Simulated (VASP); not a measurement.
# SnO (P4/nmm) in VASP: further runs

The runs below take SnO through single point, relaxation of cell and atoms, with BLYP+D4, BLYP+D3(BJ), BLYP, PBE.

Program: VASP 6.6.1. These are calculated values, not measurements. Logs are shortened: lines on timing, memory, paths and dates and some standing lists are left out, and cuts for length are marked.

**1. The cell of the first run**

Symmetry: P4/nmm, No. 129, tetragonal system. The conventional cell has a = 3.878 Å, b = 3.878 Å, c = 4.850 Å, α = 90.00°, β = 90.00°, γ = 90.00°. Sn (site symmetry 4mm) has 4 O at 2.26 Å within 3.0 Å. Within 3.0 Å of O (site symmetry -4m2) lie 4 Sn at 2.26 Å and 4 O at 2.74 Å.

**2. Single point, BLYP+D4**

Contents of INCAR:

```
PREC = Accurate
ENCUT = 520
EDIFF = 1E-6
ISMEAR = -1
SIGMA = 0.05
LREAL = F
LASPH = T
NELM = 80
ALGO = Normal
ISIF = 2
LWAVE = F
LCHARG = T
GGA = B5
ALDAX = 1.0
AGGAX = 1.0
AGGAC = 1.0
ALDAC = 0.0
IVDW = 13
VDW_S6 = 1.0
VDW_S8 = 2.34076671
VDW_A1 = 0.44488865
VDW_A2 = 4.0933009
LELF = T
LVHAR = T
NBANDS = 28
```

Contents of KPOINTS:

```
regular mesh
0
Gamma
  7 7 6
```

Contents of POSCAR:

```
SnO
1.0
    3.8781624493      0.0000000000      0.0000000000
    0.0000000000      3.8781624493      0.0000000000
    0.0000000000      0.0000000000      4.8504994477
Sn O
2 2
Direct
    0.5000000000      0.0000000000      0.7608239538
    0.0000000000      0.5000000000      0.2391760462
    0.0000000000      0.0000000000      0.0000000000
    0.5000000000      0.5000000000      0.0000000000
```

Potentials or basis: VASP PAW PBE potentials, release 64 (Sn_d, O).

Run with:

```
$ cat potpaw_PBE.64/Sn_d/POTCAR potpaw_PBE.64/O/POTCAR > POTCAR
$ mpirun -np 1 vasp_std > vasp.out
```

OUTCAR:

```text
PREC = Accurate
   ENCUT = 520
   EDIFF = 1E-6
   ISMEAR = -1
   LREAL = F
   LASPH = T
   NELM = 80
   ISIF = 2
   GGA = B5
   IVDW = 13

 ion  position               nearest neighbor table
   1  0.500  0.000  0.761-   3 2.26   4 2.26   4 2.26   3 2.26   2 3.59   2 3.59   2 3.59   2 3.59
                             2 3.73   2 3.73   2 3.73   2 3.73
   2  0.000  0.500  0.239-   3 2.26   4 2.26   3 2.26   4 2.26   1 3.59   1 3.59   1 3.59   1 3.59
                             1 3.73   1 3.73   1 3.73   1 3.73
   3  0.000  0.000  0.000-   1 2.26   2 2.26   2 2.26   1 2.26
   4  0.500  0.500  0.000-   1 2.26   2 2.26   1 2.26   2 2.26

  LATTYP: Found a simple tetragonal cell.
 ALAT       =     3.8781624493
 C/A-ratio  =     1.2507210596

  Lattice vectors:

 A1 = (   3.8781624493,   0.0000000000,   0.0000000000)
 A2 = (   0.0000000000,   3.8781624493,   0.0000000000)
 A3 = (   0.0000000000,   0.0000000000,   4.8504994477)

Analysis of symmetry for initial positions (statically):
=====================================================================
 Subroutine PRICEL returns:
 Original cell was already a primitive cell.

 Routine SETGRP: Setting up the symmetry group for a
 simple tetragonal supercell.

 Subroutine GETGRP returns: Found 16 space group operations
 (whereof  8 operations were pure point group operations)
 out of a pool of 16 trial point group operations.

The static configuration has the point symmetry D_2d.
 The point group associated with its full space group is D_4h.

Analysis of symmetry for dynamics (positions and initial velocities):
=====================================================================
 Subroutine PRICEL returns:
 Original cell was already a primitive cell.

 Routine SETGRP: Setting up the symmetry group for a
 simple tetragonal supercell.

 Subroutine GETGRP returns: Found 16 space group operations
 (whereof  8 operations were pure point group operations)
 out of a pool of 16 trial point group operations.

The dynamic configuration has the point symmetry D_2d.
 The point group associated with its full space group is D_4h.

 Subroutine INISYM returns: Found 16 space group operations
 (whereof  8 operations are pure point group operations),
 and found     1 'primitive' translations

----------------------------------------------------------------------------------------

                                     Primitive cell

  volume of cell :      72.9522

  direct lattice vectors                    reciprocal lattice vectors
     3.878162449  0.000000000  0.000000000     0.257854077  0.000000000  0.000000000
     0.000000000  3.878162449  0.000000000     0.000000000  0.257854077  0.000000000
     0.000000000  0.000000000  4.850499448     0.000000000  0.000000000  0.206164336

  length of vectors
     3.878162449  3.878162449  4.850499448     0.257854077  0.257854077  0.206164336

  position of ions in fractional coordinates (direct lattice)
     0.500000000  0.000000000  0.760823954
     0.000000000  0.500000000  0.239176046
     0.000000000  0.000000000  0.000000000
     0.500000000  0.500000000  0.000000000

  ion indices of the primitive-cell ions
   primitive index   ion index
                 1           1
                 2           2
                 3           3
                 4           4

----------------------------------------------------------------------------------------

 KPOINTS: regular mesh

Automatic generation of k-mesh.
 Grid dimensions read from file:
 generate k-points for:    7    7    6

 Generating k-lattice:

  Cartesian coordinates                     Fractional coordinates (reciprocal lattice)
     0.036836297  0.000000000  0.000000000     0.142857143  0.000000000  0.000000000
     0.000000000  0.036836297  0.000000000     0.000000000  0.142857143  0.000000000
     0.000000000  0.000000000  0.034360723     0.000000000  0.000000000  0.166666667

  Length of vectors
     0.036836297  0.036836297  0.034360723

  Shift w.r.t. Gamma in fractional coordinates (k-lattice)
     0.000000000  0.000000000  0.000000000

 Subroutine IBZKPT returns following result:
 ===========================================

 Found     40 irreducible k-points:

 Following reciprocal coordinates:
            Coordinates               Weight
  0.000000  0.000000  0.000000      1.000000
  0.142857  0.000000  0.000000      4.000000
  0.285714  0.000000  0.000000      4.000000
  0.428571  0.000000  0.000000      4.000000
  0.142857  0.142857  0.000000      4.000000
  0.285714  0.142857  0.000000      8.000000
[... 16 lines left out ...]
  0.285714  0.000000  0.333333      8.000000
  0.428571  0.000000  0.333333      8.000000
 [... further k-points ...]
   k-points           NKPTS =     40   k-points in BZ     NKDIM =     40   number of bands    NBANDS=     28
   number of dos      NEDOS =    301   number of ions     NIONS =      4
   total plane-waves  NPLWV =  32400
   dimension x,y,z NGX =    30 NGY =   30 NGZ =   36
   dimension x,y,z NGXF=    60 NGYF=   60 NGZF=   72
   ions per type =               2   2
   NGX,Y,Z   is equivalent  to a cutoff of  12.86, 12.86, 12.34 a.u.
   NGXF,Y,Z  is equivalent  to a cutoff of  25.72, 25.72, 24.68 a.u.
 SYSTEM =  unknown system
   PREC   = accura    normal or accurate (medium, high low for compatibility)
   ISTART =      0    job   : 0-new  1-cont  2-samecut
   ICHARG =      2    charge: 1-file 2-atom 10-const
   ISPIN  =      1    spin polarized calculation?
   LNONCOLLINEAR =      F non collinear calculations
   LSORBIT =      F    spin-orbit coupling
   LASPH  =      T    aspherical Exc in radial PAW
   ENCUT  =  520.0 eV  38.22 Ry    6.18 a.u.   7.21  7.21  9.02*2*pi/ulx,y,z
   NELM   =     80;   NELMIN=  2; NELMDL= -5     # of ELM steps
   EDIFF  = 0.1E-05   stopping-criterion for ELM
   LREAL  =      F    real-space projection
   EDIFFG = 0.1E-04   stopping-criterion for IOM
   NSW    =      0    number of steps for IOM
   IBRION =     -1    ionic relax: 0-MD 1-quasi-New 2-CG
   NFREE  =      0    steps in history (QN), initial steepest desc. (CG)
   ISIF   =      2    stress and relaxation
   ISYM   =      2    0-nonsym 1-usesym 2-fastsym
   POTIM  = 0.5000    time-step for ionic-motion
   TEBEG  =    0.0;   TEEND  =   0.0 temperature during run
   PSTRESS=    0.0 pullay stress
   NELECT =      40.0000    total number of electrons
   NUPDOWN=      -1.0000    fix difference up-down
   EMIN   =  10.00;   EMAX   =-10.00  energy-range for DOS
   EFERMI =   0.00;   METHOD = LEGACY
   ISMEAR =    -1;   SIGMA  =   0.05  broadening in eV -4-tet -1-fermi 0-gaus
   EFERMI_NEDOS =   21; number of points for ismear=-14 and -15
   IALGO  =     38    algorithm
   IMIX   =      4    mixing-type and parameters
     AMIX     =   0.40;   BMIX     =  1.00
     AMIX_MAG =   1.60;   BMIX_MAG =  1.00
  volume/ion in A,a.u.               =      18.24       123.08
  Fermi-wavevector in a.u.,A,eV,Ry     =   1.339930  2.532100 24.428057  1.795412
  Thomas-Fermi vector in A             =   2.468283
   LORBIT       =      0    0 simple, 1 ext, 2 COOP (PROOUT), +10 PAW based schemes
   GGA     = B5    functional components
   LHFCALC =     F    Hartree Fock is set to
   AEXX    =    0.0000 exact exchange contribution
   IVDW    =    13    specifies the selected vdW correction
   LEPSILON=     F    determine dielectric tensor
   LRPA    =     F    only Hartree local field effects (RPA)
 non-spin polarized calculation
  energy-cutoff  :      520.00
  volume of cell :       72.95
 maximum number of plane-waves:      1982
 NGX is ok and might be reduce to    30

 number of electron      39.9999988 magnetization

 Free energy of the ion-electron system (eV)
  ---------------------------------------------------
  ext. energy  EPLUGINS =         0.00000000
  ---------------------------------------------------
  free energy    TOTEN  =       -21.02522863 eV

  energy without entropy =      -21.02519806  energy(sigma->0) =      -21.02521335

 E-fermi :   7.1667     XC(G=0):  -9.5123

 val. band max:        6.8413166198   @ k =   0.0000   0.0000   0.0000
 cond. band min:       7.4950749665   @ k =   0.4286   0.4286   0.0000
 fundamental gap:      0.6537583467
 Fermi energy:         7.1666828991

 k-point     1 :       0.0000    0.0000    0.0000
  band No.  band energies     occupation
      1     -14.8063      2.00000
      2     -14.4576      2.00000
      3     -14.4576      2.00000
      4     -14.4510      2.00000
      5     -14.4219      2.00000
      6     -14.4124      2.00000
[... 20 lines left out ...]
     27      13.8913      0.00000
     28      14.5058      0.00000

 k-point     2 :       0.1429    0.0000    0.0000
  band No.  band energies     occupation
      1     -14.7949      2.00000
      2     -14.4540      2.00000
      3     -14.4532      2.00000
      4     -14.4520      2.00000
      5     -14.4229      2.00000
      6     -14.4070      2.00000
[... 20 lines left out ...]
     27      14.1206      0.00000
     28      15.7194      0.00000

 k-point     3 :       0.2857    0.0000    0.0000
  band No.  band energies     occupation
      1     -14.7636      2.00000
      2     -14.5325      2.00000
      3     -14.4433      2.00000
      4     -14.4418      2.00000
      5     -14.4245      2.00000
      6     -14.4200      2.00000
[... 20 lines left out ...]
     27      14.4593      0.00000
     28      17.8006      0.00000

 k-point     4 :       0.4286    0.0000    0.0000
  band No.  band energies     occupation
      1     -14.7126      2.00000
      2     -14.6354      2.00000
      3     -14.4300      2.00000
      4     -14.4292      2.00000
      5     -14.4256      2.00000
      6     -14.4193      2.00000
[... 20 lines left out ...]
     27      15.1001      0.00000
     28      16.2638      0.00000

 k-point     5 :       0.1429    0.1429    0.0000
  band No.  band energies     occupation
      1     -14.7856      2.00000
      2     -14.4631      2.00000
      3     -14.4602      2.00000
      4     -14.4422      2.00000
      5     -14.4386      2.00000
      6     -14.4200      2.00000
[... 20 lines left out ...]
     27      14.9055      0.00000
     28      16.2707      0.00000

 k-point     6 :       0.2857    0.1429    0.0000
  band No.  band energies     occupation
      1     -14.7603      2.00000
      2     -14.5589      2.00000
      3     -14.4539      2.00000
      4     -14.4307      2.00000
      5     -14.4240      2.00000
      6     -14.4215      2.00000
[... 463 lines left out ...]
      5     -14.4113      2.00000
      6     -14.4001      2.00000
[... 20 lines left out ...]
     27      14.7057      0.00000
     28      15.2089      0.00000

 k-point    22 :       0.1429    0.0000    0.3333
  band No.  band energies     occupation
      1     -14.7857      2.00000
      2     -14.4682      2.00000
      3     -14.4436      2.00000
      4     -14.4370      2.00000
      5     -14.4184      2.00000
      6     -14.4138      2.00000
[... 20 lines left out ...]
     27      15.0480      0.00000
     28      16.0301      0.00000

 k-point    23 :       0.2857    0.0000    0.3333
  band No.  band energies     occupation
      1     -14.7611      2.00000
      2     -14.5535      2.00000
      3     -14.4519      2.00000
      4     -14.4300      2.00000
      5     -14.4269      2.00000
      6     -14.4243      2.00000
[... 20 lines left out ...]
     27      15.4993      0.00000
     28      17.4543      0.00000

 k-point    24 :       0.4286    0.0000    0.3333
  band No.  band energies     occupation
      1     -14.7191      2.00000
      2     -14.6504      2.00000
      3     -14.4537      2.00000
      4     -14.4459      2.00000
      5     -14.4205      2.00000
      6     -14.4176      2.00000
[... 20 lines left out ...]
     27      16.0212      0.00000
     28      16.8292      0.00000

 [... further k-points ...]

------------------------ aborting loop because EDIFF is reached ----------------------------------------

  DFT-D4 for vdW energy calculation

  Edisp (eV):   -1.98378

  FORCE on cell =-STRESS in cart. coord.  units (eV):
  Direction    XX          YY          ZZ          XY          YZ          ZX
  --------------------------------------------------------------------------------------
  -------------------------------------------------------------------------------------
  Total       0.10219     0.10219     0.11378     0.00000    -0.00000     0.00000
  in kB       2.24438     2.24438     2.49883     0.00000    -0.00000     0.00000
  external pressure =        2.33 kB  Pullay stress =        0.00 kB

 VOLUME and BASIS-vectors are now :
 -----------------------------------------------------------------------------
  energy-cutoff  :      520.00
  volume of cell :       72.95
      direct lattice vectors                 reciprocal lattice vectors
     3.878162449  0.000000000  0.000000000     0.257854077  0.000000000  0.000000000
     0.000000000  3.878162449  0.000000000     0.000000000  0.257854077  0.000000000
     0.000000000  0.000000000  4.850499448     0.000000000  0.000000000  0.206164336

 POSITION                                       TOTAL-FORCE (eV/Angst)
 -----------------------------------------------------------------------------------
      1.93908      0.00000      3.69038         0.000000      0.000000     -0.094228
      0.00000      1.93908      1.16012        -0.000000      0.000000      0.094228
      0.00000      0.00000      0.00000        -0.000000      0.000000     -0.000000
      1.93908      1.93908      0.00000         0.000000     -0.000000     -0.000000
 -----------------------------------------------------------------------------------
    total drift:                                0.000000      0.000000     -0.000000

  FREE ENERGIE OF THE ION-ELECTRON SYSTEM (eV)
  ---------------------------------------------------
  free  energy   TOTEN  =       -23.0090047781 eV

  energy  without entropy=      -23.0089742074  energy(sigma->0) =      -23.00898949
```

Run time: 51 s. Hardware: 1 thread of Intel Xeon 6975P-C (Granite Rapids), shared host; peak memory 0.21 GiB.

Results:

```yaml
Free_energy: -23.0090 eV
Pressure: 0.2 GPa
Largest_force: 0.094 eV/Å
Band_gap_on_the_k_mesh: 0.65 eV (least direct gap 2.19 eV)
Dispersion_energy_per_atom: -0.496 eV
```

Forces on the atoms (eV/Å):
```
Sn   0.000  0.000 -0.094
Sn   0.000  0.000  0.094
O    0.000  0.000  0.000
O    0.000  0.000  0.000
```

Levels at points of the mesh, in eV from the valence-band top:
```
           k point  band 16  band 17  band 18  band 19  band 20  band 21  band 22  band 23  band 24  band 25
(0.00, 0.00, 0.00)    -5.69    -3.05    -2.80    -2.80     0.00     2.21     4.63     4.70     4.70     5.81
(0.00, 0.00, 0.50)    -3.13    -3.12    -2.82    -2.82    -1.81     1.86     3.08     3.08     3.72     7.98
```

Caveat: semilocal functionals underestimate gaps, and a narrow one can read as zero; the PAW data sets were made with another functional, which shifts forces and pressure a little; spin-orbit coupling is left out, which moves the levels of the heavy elements. A k mesh can miss the band edges.

[end of part 1 of 3]
